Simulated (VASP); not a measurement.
# Al2Cu (Cm) in VASP: single point with PBEsol

Aim: the single point of Al2Cu with PBEsol.

Everything below comes from runs of VASP 6.6.1. Logs are shortened: lines on timing, memory, paths and dates and some standing lists are left out, and cuts for length are marked.

### 1 The cell of the first run

Symmetry: Cm, No. 8, monoclinic system. Conventional cell: a = 5.726 Å, b = 5.726 Å, c = 4.049 Å, α = 90.00°, β = 135.00°, γ = 90.00°. Al (site symmetry 1) has 4 Cu at 2.31 to 2.66 Å and 6 Al at 2.86 Å within 3.1 Å. Within 3.1 Å of Cu (site symmetry m) lie 8 Al at 2.31 to 2.66 Å.

### 2 Single point, PBEsol (atoms displaced along several vibrational modes)

INCAR reads:

```
PREC = Accurate ; ENCUT = 520
EDIFF = 1E-7 ; ISMEAR = 0
SIGMA = 0.15 ; LREAL = F
LASPH = T ; NELM = 100
ALGO = Fast ; ISIF = 2
LWAVE = F ; LCHARG = T
GGA = PS ; LELF = T
LVHAR = T ; NBANDS = 16
```

KPOINTS reads:

```
Automatic mesh
0
Gamma
  14 14 14
```

POSCAR reads:

```
Al2Cu
1.0
   -2.0246107077      2.0246107077      2.8631594530
    2.0246107077     -2.0246107077      2.8631594530
    2.0246107077      2.0246107077     -2.8631594530
Al Cu
2 1
Direct
    0.7405700968      0.2217102903      0.4622803870
    0.2405700968      0.7217102903      0.4622803870
    0.5080078462      0.5240235386      0.0320313848
```

Potentials or basis: VASP PAW PBE potentials, release 64 (Al, Cu).

Launch:

```console
cat potpaw_PBE.64/Al/POTCAR potpaw_PBE.64/Cu/POTCAR > POTCAR
mpirun -np 1 vasp_std > vasp.out
```

OUTCAR:

```text
PREC = Accurate
   ENCUT = 520
   EDIFF = 1E-7
   ISMEAR = 0
   LREAL = F
   LASPH = T
   NELM = 100
   ISIF = 2
   GGA = PS

 ion  position               nearest neighbor table
   1  0.741  0.222  0.462-   3 2.31   3 2.43   3 2.55   3 2.66   2 2.86   2 2.86   2 2.86   2 2.86
                             2 2.86   2 2.86
   2  0.241  0.722  0.462-   3 2.31   3 2.43   3 2.55   3 2.66   1 2.86   1 2.86   1 2.86   1 2.86
                             1 2.86   1 2.86
   3  0.508  0.524  0.032-   2 2.31   1 2.31   1 2.43   2 2.43   1 2.55   2 2.55   2 2.66   1 2.66

  LATTYP: Found a body centered tetragonal cell.
 ALAT       =     4.0492214154
 C/A-ratio  =     1.4141777686

  Lattice vectors:

 A1 = (  -2.0246107077,   2.0246107077,   2.8631594530)
 A2 = (   2.0246107077,  -2.0246107077,   2.8631594530)
 A3 = (   2.0246107077,   2.0246107077,  -2.8631594530)

Analysis of symmetry for initial positions (statically):
=====================================================================
 Subroutine PRICEL returns:
 Original cell was already a primitive cell.

 Routine SETGRP: Setting up the symmetry group for a
 body centered tetragonal supercell.

 Subroutine GETGRP returns: Found  2 space group operations
 (whereof  2 operations were pure point group operations)
 out of a pool of 16 trial point group operations.

The static configuration has the point symmetry C_1h.

Analysis of symmetry for dynamics (positions and initial velocities):
=====================================================================
 Subroutine PRICEL returns:
 Original cell was already a primitive cell.

 Routine SETGRP: Setting up the symmetry group for a
 body centered tetragonal supercell.

 Subroutine GETGRP returns: Found  2 space group operations
 (whereof  2 operations were pure point group operations)
 out of a pool of 16 trial point group operations.

The dynamic configuration has the point symmetry C_1h.

 Subroutine INISYM returns: Found  2 space group operations
 (whereof  2 operations are pure point group operations),
 and found     1 'primitive' translations

----------------------------------------------------------------------------------------

                                     Primitive cell

  volume of cell :      46.9449

  direct lattice vectors                    reciprocal lattice vectors
    -2.024610708  2.024610708  2.863159453     0.000000000  0.246961057  0.174632258
     2.024610708 -2.024610708  2.863159453     0.246961057  0.000000000  0.174632258
     2.024610708  2.024610708 -2.863159453     0.246961057  0.246961057  0.000000000

  length of vectors
     4.049170173  4.049170173  4.049170173     0.302466840  0.302466840  0.349255676

  position of ions in fractional coordinates (direct lattice)
     0.740570097  0.221710290  0.462280387
     0.240570097  0.721710290  0.462280387
     0.508007846  0.524023539  0.032031385

  ion indices of the primitive-cell ions
   primitive index   ion index
                 1           1
                 2           2
                 3           3

----------------------------------------------------------------------------------------

 KPOINTS: Automatic mesh

Automatic generation of k-mesh.
 Grid dimensions read from file:
 generate k-points for:   14   14   14

 Generating k-lattice:

  Cartesian coordinates                     Fractional coordinates (reciprocal lattice)
     0.000000000  0.017640075  0.012473733     0.071428571  0.000000000 -0.000000000
     0.017640075  0.000000000  0.012473733     0.000000000  0.071428571 -0.000000000
     0.017640075  0.017640075  0.000000000     0.000000000  0.000000000  0.071428571

  Length of vectors
     0.021604774  0.021604774  0.024946834

  Shift w.r.t. Gamma in fractional coordinates (k-lattice)
     0.000000000  0.000000000  0.000000000

 Subroutine IBZKPT returns following result:
 ===========================================

 Found    744 irreducible k-points:

 Following reciprocal coordinates:
            Coordinates               Weight
  0.000000  0.000000  0.000000      1.000000
  0.071429  0.000000  0.000000      4.000000
  0.000000  0.071429  0.000000      4.000000
  0.142857  0.000000 -0.000000      4.000000
  0.000000  0.142857 -0.000000      4.000000
  0.214286 -0.000000  0.000000      4.000000
[... 16 lines left out ...]
 -0.000000  0.285714 -0.071429      4.000000
 -0.071429 -0.214286 -0.000000      4.000000
 [... further k-points ...]
   k-points           NKPTS =    744   k-points in BZ     NKDIM =    744   number of bands    NBANDS=     16
   number of dos      NEDOS =    301   number of ions     NIONS =      3
   total plane-waves  NPLWV =  27000
   dimension x,y,z NGX =    30 NGY =   30 NGZ =   30
   dimension x,y,z NGXF=    60 NGYF=   60 NGZF=   60
   ions per type =               2   1
   NGX,Y,Z   is equivalent  to a cutoff of  12.32, 12.32, 12.32 a.u.
   NGXF,Y,Z  is equivalent  to a cutoff of  24.63, 24.63, 24.63 a.u.
 SYSTEM =  unknown system
   PREC   = accura    normal or accurate (medium, high low for compatibility)
   ISTART =      0    job   : 0-new  1-cont  2-samecut
   ICHARG =      2    charge: 1-file 2-atom 10-const
   ISPIN  =      1    spin polarized calculation?
   LNONCOLLINEAR =      F non collinear calculations
   LSORBIT =      F    spin-orbit coupling
   LASPH  =      T    aspherical Exc in radial PAW
   ENCUT  =  520.0 eV  38.22 Ry    6.18 a.u.   7.53  7.53  7.53*2*pi/ulx,y,z
   NELM   =    100;   NELMIN=  2; NELMDL= -5     # of ELM steps
   EDIFF  = 0.1E-06   stopping-criterion for ELM
   LREAL  =      F    real-space projection
   EDIFFG = 0.1E-05   stopping-criterion for IOM
   NSW    =      0    number of steps for IOM
   IBRION =     -1    ionic relax: 0-MD 1-quasi-New 2-CG
   NFREE  =      0    steps in history (QN), initial steepest desc. (CG)
   ISIF   =      2    stress and relaxation
   ISYM   =      2    0-nonsym 1-usesym 2-fastsym
   POTIM  = 0.5000    time-step for ionic-motion
   TEBEG  =    0.0;   TEEND  =   0.0 temperature during run
   PSTRESS=    0.0 pullay stress
   NELECT =      17.0000    total number of electrons
   NUPDOWN=      -1.0000    fix difference up-down
   EMIN   =  10.00;   EMAX   =-10.00  energy-range for DOS
   EFERMI =   0.00;   METHOD = LEGACY
   ISMEAR =     0;   SIGMA  =   0.15  broadening in eV -4-tet -1-fermi 0-gaus
   EFERMI_NEDOS =   21; number of points for ismear=-14 and -15
   IALGO  =     68    algorithm
   IMIX   =      4    mixing-type and parameters
     AMIX     =   0.40;   BMIX     =  1.00
     AMIX_MAG =   1.60;   BMIX_MAG =  1.00
  volume/ion in A,a.u.               =      15.65       105.60
  Fermi-wavevector in a.u.,A,eV,Ry     =   1.166886  2.205094 18.525992  1.361622
  Thomas-Fermi vector in A             =   2.303393
   LORBIT       =      0    0 simple, 1 ext, 2 COOP (PROOUT), +10 PAW based schemes
   GGA     = PS    functional components
   LHFCALC =     F    Hartree Fock is set to
   AEXX    =    0.0000 exact exchange contribution
   IVDW    =     0    specifies the selected vdW correction
   LEPSILON=     F    determine dielectric tensor
   LRPA    =     F    only Hartree local field effects (RPA)
 non-spin polarized calculation
 RMM-DIIS sequential band-by-band and
 Gauss-broadening in eV      SIGMA  =   0.15
  energy-cutoff  :      520.00
  volume of cell :       46.94
 maximum number of plane-waves:      1295
   NGX = 15   NGY = 15   NGZ = 15

 number of electron      16.9999987 magnetization

 Free energy of the ion-electron system (eV)
  ---------------------------------------------------
  ext. energy  EPLUGINS =         0.00000000
  ---------------------------------------------------
  free energy    TOTEN  =       -12.82567865 eV

  energy without entropy =      -12.81535615  energy(sigma->0) =      -12.82051740

 E-fermi :   7.1094     XC(G=0): -10.6293

 val. band max:        7.1071019596   @ k =   0.1429   0.0000  -0.0000
 cond. band min:       7.1119324358   @ k =  -0.3571   0.2143  -0.1429
 fundamental gap:      0.0048304762
 Fermi energy:         7.1093713701

 k-point     1 :       0.0000    0.0000    0.0000
  band No.  band energies     occupation
      1      -3.2037      2.00000
      2       2.3914      2.00000
      3       2.4414      2.00000
      4       2.4451      2.00000
      5       2.9662      2.00000
      6       2.9956      2.00000
[... 8 lines left out ...]
     15      14.1074      0.00000
     16      14.1198      0.00000

 k-point     2 :       0.0714    0.0000    0.0000
  band No.  band energies     occupation
      1      -3.1346      2.00000
      2       2.3944      2.00000
      3       2.4280      2.00000
      4       2.4541      2.00000
      5       2.9634      2.00000
      6       2.9927      2.00000
[... 8 lines left out ...]
     15      13.3670      0.00000
     16      14.0175      0.00000

 k-point     3 :       0.0000    0.0714    0.0000
  band No.  band energies     occupation
      1      -3.1346      2.00000
      2       2.3791      2.00000
      3       2.4454      2.00000
      4       2.4532      2.00000
      5       2.9629      2.00000
      6       2.9926      2.00000
[... 8 lines left out ...]
     15      13.3627      0.00000
     16      13.9818      0.00000

 k-point     4 :       0.1429    0.0000   -0.0000
  band No.  band energies     occupation
      1      -2.9282      2.00000
      2       2.3440      2.00000
      3       2.4396      2.00000
      4       2.4813      2.00000
      5       2.9579      2.00000
      6       2.9866      2.00000
[... 8 lines left out ...]
     15      13.2044      0.00000
     16      13.6945      0.00000
[... 324 lines left out ...]
 k-point    22 :       0.2143    0.0714    0.0000
  band No.  band energies     occupation
      1      -2.3840      2.00000
      2       2.1580      2.00000
      3       2.4966      2.00000
      4       2.5359      2.00000
      5       2.9400      2.00000
      6       2.9994      2.00000
[... 8 lines left out ...]
     15      13.6382      0.00000
     16      15.4573      0.00000

 k-point    23 :      -0.0000    0.2857   -0.0714
  band No.  band energies     occupation
      1      -2.3829      2.00000
      2       2.1551      2.00000
      3       2.5005      2.00000
      4       2.5482      2.00000
      5       2.9201      2.00000
      6       3.0109      2.00000
[... 8 lines left out ...]
     15      13.6555      0.00000
     16      15.4544      0.00000

 k-point    24 :      -0.0714   -0.2143   -0.0000
  band No.  band energies     occupation
      1      -2.3835      2.00000
      2       2.1462      2.00000
      3       2.5214      2.00000
      4       2.5336      2.00000
      5       2.9344      2.00000
      6       3.0011      2.00000
[... 8 lines left out ...]
     15      13.6282      0.00000
     16      15.4567      0.00000

 [... further k-points ...]
[... 5 lines left out ...]
  --------------------------------------------------------------------------------------
  -------------------------------------------------------------------------------------
  Total        0.9524936      0.0440680      0.8081455     -0.1747302      0.0000000      0.0000000
  in kB       32.5075379      1.5039906     27.5810976     -5.9633472      0.0000000      0.0000000
  external PRESSURE =      20.5308754 kB  Pullay stress =       0.0000000 kB

 VOLUME and BASIS-vectors are now :
 -----------------------------------------------------------------------------
  energy-cutoff  :      520.00
  volume of cell :       46.94
      direct lattice vectors                 reciprocal lattice vectors
    -2.024610708  2.024610708  2.863159453     0.000000000  0.246961057  0.174632258
     2.024610708 -2.024610708  2.863159453     0.246961057  0.000000000  0.174632258
     2.024610708  2.024610708 -2.863159453     0.246961057  0.246961057  0.000000000

 POSITION                                       TOTAL-FORCE (eV/Angst)
 -----------------------------------------------------------------------------------
     -0.11455      1.98643      1.43158         0.841981      0.246954      0.255688
      1.91006     -0.03818      1.43158         0.841981      0.246954     -0.255688
      0.09728      0.03243      2.86316        -1.683961     -0.493908      0.000000
 -----------------------------------------------------------------------------------
    total drift:                                0.000545      0.000170      0.000003

  FREE ENERGIE OF THE ION-ELECTRON SYSTEM (eV)
  ---------------------------------------------------
  free  energy   TOTEN  =       -12.8256786466 eV

  energy  without entropy=      -12.8153561509  energy(sigma->0) =      -12.82051740
```

Wall time 6.5 min (1 thread of Intel Xeon 6975P-C (Granite Rapids), shared host); peak memory 0.62 GiB.

What came out:

```
Free energy            : -12.8257 eV
Pressure               : 2.1 GPa
Largest force          : 1.755 eV/Å
Band gap on the k mesh : zero (an odd number of electrons rules out a gap without spin polarisation)
```

Forces on the atoms (eV/Å):
```
Al   0.842  0.247  0.256
Al   0.842  0.247 -0.256
Cu  -1.684 -0.494  0.000
```

Levels at points of the mesh, in eV from the Fermi level:
```
           k point  band 7  band 8  band 9  band 10  band 11  band 12
(0.00, 0.00, 0.00)    2.41    2.45    2.92     2.92     3.36     3.42
(0.50, 0.00, 0.00)   -4.03    0.61    0.66     2.84     2.94     3.78
(0.00, 0.50, 0.00)   -4.05    0.61    0.63     2.89     2.94     3.84
(0.50, 0.50, 0.00)   -3.88   -2.02   -1.93     0.36     1.46     9.09
(0.00, 0.00, 0.50)   -3.80   -2.00   -1.97     0.36     1.46     9.09
(0.50, 0.50, 0.50)   -3.91   -2.01   -1.92     0.36     1.46     9.09
```

Caveat: the cell differs from its parent crystal (atoms displaced along several vibrational modes); the PAW data sets were made with another functional, which shifts forces and pressure a little.
